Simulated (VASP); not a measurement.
# TiC (zincblende type) (Imm2) in VASP: further runs

TiC (zincblende type) is run at these levels: PBE; tasks: electric field gradients.

Everything below comes from runs of VASP 6.6.1. Logs are shortened: lines on timing, memory, paths and dates and some standing lists are left out, and cuts for length are marked.

## Step 1: The cell of the first run

The structure is orthorhombic, space group Imm2 (No. 44). Conventional cell: a = 3.343 Å, b = 3.343 Å, c = 4.728 Å, α = 90.00°, β = 90.00°, γ = 90.00°. Ti (site symmetry mm2) has 4 C at 1.98 to 2.12 Å within 2.6 Å. C (site symmetry mm2) has 4 Ti at 1.98 to 2.12 Å within 2.6 Å.

## Step 2: Electric field gradients, PBE (atom 1 (Ti) moved by [0.0, 0.0, 0.12] A)

The input, INCAR:

```
SYSTEM = TiC
ALGO     = Normal         ! electronic algorithm
EDIFF    = 1E-8           ! SCF threshold, eV
ENCUT    = 520            ! plane-wave cutoff, eV
GGA      = PE             ! functional
ISIF     = 2              ! what is computed and relaxed
ISMEAR   = -1             ! smearing method
LASPH    = .True.         ! aspherical terms in the spheres
LCHARG   = .False.        ! write CHGCAR
LEFG     = .True.       
LREAL    = .False.        ! projectors in reciprocal space
LWAVE    = .False.        ! write WAVECAR
NBANDS   = 15             ! bands
NELM     = 60             ! most SCF steps
PREC     = Accurate       ! precision mode
SIGMA    = 0.05           ! smearing width, eV
```

The input, KPOINTS:

```
k-points
0
Gamma
  15 15 15
  0 0 0
```

The input, POSCAR:

```
TiC
1.0
    0.0000000000      2.3641273733      2.3641273733
    2.3641273733      0.0000000000      2.3641273733
    2.3641273733      2.3641273733      0.0000000000
Ti C
1 1
Direct
    0.0253793432      0.0253793432     -0.0253793432
    0.2500000000      0.2500000000      0.2500000000
```

Potentials or basis: VASP PAW PBE potentials, release 64 (Ti_sv, C).

The run is started by

```console
> cat potpaw_PBE.64/Ti_sv/POTCAR potpaw_PBE.64/C/POTCAR > POTCAR
> mpirun -np 1 vasp_std > vasp.out
```

OUTCAR:

```text
SYSTEM = TiC
   EDIFF = 1E-8
   ENCUT = 520
   GGA = PE
   ISIF = 2
   ISMEAR = -1
   LASPH = .True.
   LREAL = .False.
   NELM = 60
   PREC = Accurate

 ion  position               nearest neighbor table
   1  0.025  0.025  0.975-   2 1.98   2 1.98   2 2.12   2 2.12
   2  0.250  0.250  0.250-   1 1.98   1 1.98   1 2.12   1 2.12

  LATTYP: Found a face centered cubic cell.
 ALAT       =     4.7282547466

  Lattice vectors:

 A1 = (   0.0000000000,   2.3641273733,   2.3641273733)
 A2 = (   2.3641273733,   0.0000000000,   2.3641273733)
 A3 = (   2.3641273733,   2.3641273733,   0.0000000000)

Analysis of symmetry for initial positions (statically):
=====================================================================
 Subroutine PRICEL returns:
 Original cell was already a primitive cell.

 Routine SETGRP: Setting up the symmetry group for a
 face centered cubic supercell.

 Subroutine GETGRP returns: Found  4 space group operations
 (whereof  4 operations were pure point group operations)
 out of a pool of 48 trial point group operations.

The static configuration has the point symmetry C_2v.

Analysis of symmetry for dynamics (positions and initial velocities):
=====================================================================
 Subroutine PRICEL returns:
 Original cell was already a primitive cell.

 Routine SETGRP: Setting up the symmetry group for a
 face centered cubic supercell.

 Subroutine GETGRP returns: Found  4 space group operations
 (whereof  4 operations were pure point group operations)
 out of a pool of 48 trial point group operations.

The dynamic configuration has the point symmetry C_2v.

 Subroutine INISYM returns: Found  4 space group operations
 (whereof  4 operations are pure point group operations),
 and found     1 'primitive' translations

----------------------------------------------------------------------------------------

                                     Primitive cell

  volume of cell :      26.4267

  direct lattice vectors                    reciprocal lattice vectors
     0.000000000  2.364127373  2.364127373    -0.211494527  0.211494527  0.211494527
     2.364127373  0.000000000  2.364127373     0.211494527 -0.211494527  0.211494527
     2.364127373  2.364127373  0.000000000     0.211494527  0.211494527 -0.211494527

  length of vectors
     3.343380994  3.343380994  3.343380994     0.366319266  0.366319266  0.366319266

  position of ions in fractional coordinates (direct lattice)
     0.025379343  0.025379343  0.974620657
     0.250000000  0.250000000  0.250000000

  ion indices of the primitive-cell ions
   primitive index   ion index
                 1           1
                 2           2

----------------------------------------------------------------------------------------

 KPOINTS: k-points

Automatic generation of k-mesh.
 Grid dimensions read from file:
 generate k-points for:   15   15   15

 Generating k-lattice:

  Cartesian coordinates                     Fractional coordinates (reciprocal lattice)
    -0.014099635  0.014099635  0.014099635     0.066666667  0.000000000  0.000000000
     0.014099635 -0.014099635  0.014099635     0.000000000  0.066666667  0.000000000
     0.014099635  0.014099635 -0.014099635     0.000000000  0.000000000  0.066666667

  Length of vectors
     0.024421284  0.024421284  0.024421284

  Shift w.r.t. Gamma in fractional coordinates (k-lattice)
     0.000000000  0.000000000  0.000000000

 Subroutine IBZKPT returns following result:
 ===========================================

 Found    512 irreducible k-points:

 Following reciprocal coordinates:
            Coordinates               Weight
  0.000000  0.000000  0.000000      1.000000
  0.066667  0.000000  0.000000      4.000000
  0.000000  0.000000  0.066667      4.000000
  0.133333  0.000000  0.000000      4.000000
  0.000000  0.000000  0.133333      4.000000
  0.200000  0.000000  0.000000      4.000000
[... 16 lines left out ...]
  0.000000  0.200000  0.066667      8.000000
  0.066667  0.000000  0.200000      8.000000
 [... further k-points ...]
   k-points           NKPTS =    512   k-points in BZ     NKDIM =    512   number of bands    NBANDS=     15
   number of dos      NEDOS =    301   number of ions     NIONS =      2
   total plane-waves  NPLWV =  21952
   dimension x,y,z NGX =    28 NGY =   28 NGZ =   28
   dimension x,y,z NGXF=    56 NGYF=   56 NGZF=   56
   ions per type =               1   1
   NGX,Y,Z   is equivalent  to a cutoff of  13.92, 13.92, 13.92 a.u.
   NGXF,Y,Z  is equivalent  to a cutoff of  27.85, 27.85, 27.85 a.u.
 SYSTEM =  TiC
   PREC   = accura    normal or accurate (medium, high low for compatibility)
   ISTART =      0    job   : 0-new  1-cont  2-samecut
   ICHARG =      2    charge: 1-file 2-atom 10-const
   ISPIN  =      1    spin polarized calculation?
   LNONCOLLINEAR =      F non collinear calculations
   LSORBIT =      F    spin-orbit coupling
   LASPH  =      T    aspherical Exc in radial PAW
   ENCUT  =  520.0 eV  38.22 Ry    6.18 a.u.   6.22  6.22  6.22*2*pi/ulx,y,z
   NELM   =     60;   NELMIN=  2; NELMDL= -5     # of ELM steps
   EDIFF  = 0.1E-07   stopping-criterion for ELM
   LREAL  =      F    real-space projection
   EDIFFG = 0.1E-06   stopping-criterion for IOM
   NSW    =      0    number of steps for IOM
   IBRION =     -1    ionic relax: 0-MD 1-quasi-New 2-CG
   NFREE  =      0    steps in history (QN), initial steepest desc. (CG)
   ISIF   =      2    stress and relaxation
   ISYM   =      2    0-nonsym 1-usesym 2-fastsym
   POTIM  = 0.5000    time-step for ionic-motion
   TEBEG  =    0.0;   TEEND  =   0.0 temperature during run
   PSTRESS=    0.0 pullay stress
   NELECT =      16.0000    total number of electrons
   NUPDOWN=      -1.0000    fix difference up-down
   EMIN   =  10.00;   EMAX   =-10.00  energy-range for DOS
   EFERMI =   0.00;   METHOD = LEGACY
   ISMEAR =    -1;   SIGMA  =   0.05  broadening in eV -4-tet -1-fermi 0-gaus
   EFERMI_NEDOS =   21; number of points for ismear=-14 and -15
   IALGO  =     38    algorithm
   IMIX   =      4    mixing-type and parameters
     AMIX     =   0.40;   BMIX     =  1.00
     AMIX_MAG =   1.60;   BMIX_MAG =  1.00
  volume/ion in A,a.u.               =      13.21        89.17
  Fermi-wavevector in a.u.,A,eV,Ry     =   1.384950  2.617175 26.097134  1.918085
  Thomas-Fermi vector in A             =   2.509406
   LORBIT       =      0    0 simple, 1 ext, 2 COOP (PROOUT), +10 PAW based schemes
   GGA     = PE    functional components
   LHFCALC =     F    Hartree Fock is set to
   AEXX    =    0.0000 exact exchange contribution
   IVDW    =     0    specifies the selected vdW correction
   LEPSILON=     F    determine dielectric tensor
   LRPA    =     F    only Hartree local field effects (RPA)
 non-spin polarized calculation
  energy-cutoff  :      520.00
  volume of cell :       26.43
 maximum number of plane-waves:       728
 NGX is ok and might be reduce to    28

 number of electron      15.9999998 magnetization

 Free energy of the ion-electron system (eV)
  ---------------------------------------------------
  ext. energy  EPLUGINS =         0.00000000
  ---------------------------------------------------
  free energy    TOTEN  =       -17.28342504 eV

  energy without entropy =      -17.28321089  energy(sigma->0) =      -17.28331797

 E-fermi :   6.0928     XC(G=0): -11.0618

 val. band max:        5.9792513890   @ k =   0.4667   0.4667   0.0000
 cond. band min:       6.2581433944   @ k =   0.4667   0.2667  -0.2667
 fundamental gap:      0.2788920055
 Fermi energy:         6.0927919030

 k-point     1 :       0.0000    0.0000    0.0000
  band No.  band energies     occupation
      1     -50.3551      2.00000
      2     -26.5478      2.00000
      3     -26.5164      2.00000
      4     -26.4887      2.00000
      5      -4.4787      2.00000
      6       3.7304      2.00000
      7       3.8590      2.00000
      8       4.0995      2.00000
      9       8.1443      0.00000
     10       8.1533      0.00000
     11      11.5007      0.00000
     12      13.1027      0.00000
     13      13.9827      0.00000
     14      14.1999      0.00000
     15      20.9068      0.00000

 k-point     2 :       0.0667    0.0000    0.0000
  band No.  band energies     occupation
      1     -50.3540      2.00000
      2     -26.5548      2.00000
      3     -26.5201      2.00000
      4     -26.4902      2.00000
      5      -4.4147      2.00000
      6       3.7630      2.00000
      7       3.8322      2.00000
      8       4.0574      2.00000
      9       8.1247      0.00000
     10       8.1311      0.00000
     11      11.6813      0.00000
     12      13.0195      0.00000
     13      13.9183      0.00000
     14      14.1454      0.00000
     15      20.6243      0.00000

 k-point     3 :       0.0000    0.0000    0.0667
  band No.  band energies     occupation
      1     -50.3540      2.00000
      2     -26.5492      2.00000
      3     -26.5213      2.00000
      4     -26.4955      2.00000
      5      -4.4106      2.00000
      6       3.6792      2.00000
      7       3.8818      2.00000
      8       4.1284      2.00000
      9       8.1128      0.00000
     10       8.1229      0.00000
     11      11.6181      0.00000
     12      13.0995      0.00000
     13      13.8962      0.00000
     14      14.0968      0.00000
     15      20.4124      0.00000
[... 343 lines left out ...]
 k-point    23 :       0.0000    0.2000    0.0667
  band No.  band energies     occupation
      1     -50.3475      2.00000
      2     -26.6043      2.00000
      3     -26.5346      2.00000
      4     -26.5016      2.00000
      5      -4.0002      2.00000
      6       3.4386      2.00000
      7       3.9820      2.00000
      8       4.0831      2.00000
      9       7.8658      0.00000
     10       8.2273      0.00000
     11      12.1213      0.00000
     12      12.9363      0.00000
     13      13.5435      0.00000
     14      13.7860      0.00000
     15      18.7721      0.00000

 k-point    24 :       0.0667    0.0000    0.2000
  band No.  band energies     occupation
      1     -50.3473      2.00000
      2     -26.5724      2.00000
      3     -26.5524      2.00000
      4     -26.5217      2.00000
      5      -3.9703      2.00000
      6       3.3205      2.00000
      7       4.1695      2.00000
      8       4.2700      2.00000
      9       7.8106      0.00000
     10       8.1534      0.00000
     11      11.7746      0.00000
     12      12.9547      0.00000
     13      13.2277      0.00000
     14      14.0452      0.00000
     15      18.7373      0.00000

 [... further k-points ...]

------------------------ aborting loop because EDIFF is reached ----------------------------------------

  FORCE on cell =-STRESS in cart. coord.  units (eV):
  Direction    XX          YY          ZZ          XY          YZ          ZX
  --------------------------------------------------------------------------------------
  -------------------------------------------------------------------------------------
  Total        0.3000781      0.3000781      0.0178643      1.0040224      0.0000000      0.0000000
  in kB       18.1929157     18.1929157      1.0830651     60.8711330      0.0000000      0.0000000
  external PRESSURE =      12.4896322 kB  Pullay stress =       0.0000000 kB

 VOLUME and BASIS-vectors are now :
 -----------------------------------------------------------------------------
  energy-cutoff  :      520.00
  volume of cell :       26.43
      direct lattice vectors                 reciprocal lattice vectors
     0.000000000  2.364127373  2.364127373    -0.211494527  0.211494527  0.211494527
     2.364127373  0.000000000  2.364127373     0.211494527 -0.211494527  0.211494527
     2.364127373  2.364127373  0.000000000     0.211494527  0.211494527 -0.211494527

 POSITION                                       TOTAL-FORCE (eV/Angst)
 -----------------------------------------------------------------------------------
      2.36413      2.36413      0.12000        -0.000000     -0.000000     -1.273155
      1.18206      1.18206      1.18206         0.000000      0.000000      1.273155
 -----------------------------------------------------------------------------------
    total drift:                                0.000001      0.000001     -0.000117

  FREE ENERGIE OF THE ION-ELECTRON SYSTEM (eV)
  ---------------------------------------------------
  free  energy   TOTEN  =       -17.2834250439 eV

  energy  without entropy=      -17.2832108900  energy(sigma->0) =      -17.28331797

 Electric field gradients (V/A^2)
---------------------------------------------------------------------
 ion       V_xx      V_yy      V_zz      V_xy      V_xz      V_yz
---------------------------------------------------------------------
   1      -1.477    -1.477     2.955   -34.416     0.001     0.001
   2      -0.591    -0.591     1.183    -6.172    -0.000    -0.000
---------------------------------------------------------------------

 Electric field gradients after diagonalization (V/A^2)
 (convention: |V_zz| > |V_xx| > |V_yy|)
----------------------------------------------------------------------
 ion       V_xx      V_yy      V_zz     asymmetry (V_yy - V_xx)/ V_zz
----------------------------------------------------------------------
   1      32.939     2.955   -35.894       0.835
   2       5.581     1.183    -6.764       0.650
----------------------------------------------------------------------

           NMR quadrupolar parameters

 Cq : quadrupolar parameter    Cq=e*Q*V_zz/h
 eta: asymmetry parameters     (V_yy - V_xx)/ V_zz
 Q  : nuclear electric quadrupole moment in mb (millibarn)
----------------------------------------------------------------------
 ion       Cq(MHz)       eta       Q (mb)
----------------------------------------------------------------------
   1      -0.087       0.835       1.000
   2      -0.016       0.650       1.000
----------------------------------------------------------------------
```

Wall time 6.1 min (1 thread of Intel Xeon Platinum 8259CL at 2.50GHz (Skylake/Cascade Lake), shared host); peak memory 0.33 GiB.

Results:

```yaml
Free_energy: -17.2834 eV
Pressure: 1.2 GPa
Largest_force: 1.273 eV/Å
Band_gap_on_the_k_mesh: 0.28 eV (least direct gap 0.43 eV)
Largest_electric_field_gradient_by_atom: Ti -35.9; C -6.8 V/Å²
```

Forces in eV/Å, atoms in the order of the input:
```
Ti   0.000  0.000 -1.273
C    0.000  0.000  1.273
```

Stress tensor (GPa, compression positive):
```
1.82 6.09 0.00
6.09 1.82 0.00
0.00 0.00 0.11
```

Levels at points of the mesh, in eV from the valence-band top:
| k point | band 4 | band 5 | band 6 | band 7 | band 8 | band 9 | band 10 | band 11 | band 12 | band 13 |
| --- | --- | --- | --- | --- | --- | --- | --- | --- | --- | --- |
| (0.00, 0.00, 0.00) | -32.47 | -10.46 | -2.25 | -2.12 | -1.88 | 2.16 | 2.17 | 5.52 | 7.12 | 8.00 |

Electric field gradients, principal values (V/Å²):
```tsv
atom	least	middle	greatest (by size)
1 Ti	2.955	32.939	-35.894
2 C	1.183	5.581	-6.764
```

Caveat: the cell differs from its parent crystal (atom 1 (Ti) moved by [0.0, 0.0, 0.12] A); without QUAD_EFG the Cq values of the log hold for a quadrupole moment of 1 mb, not for the nuclei; forces of over 1 eV/Å act on the atoms, so gaps and moduli don't describe the material at rest.

[end of part 1 of 2]
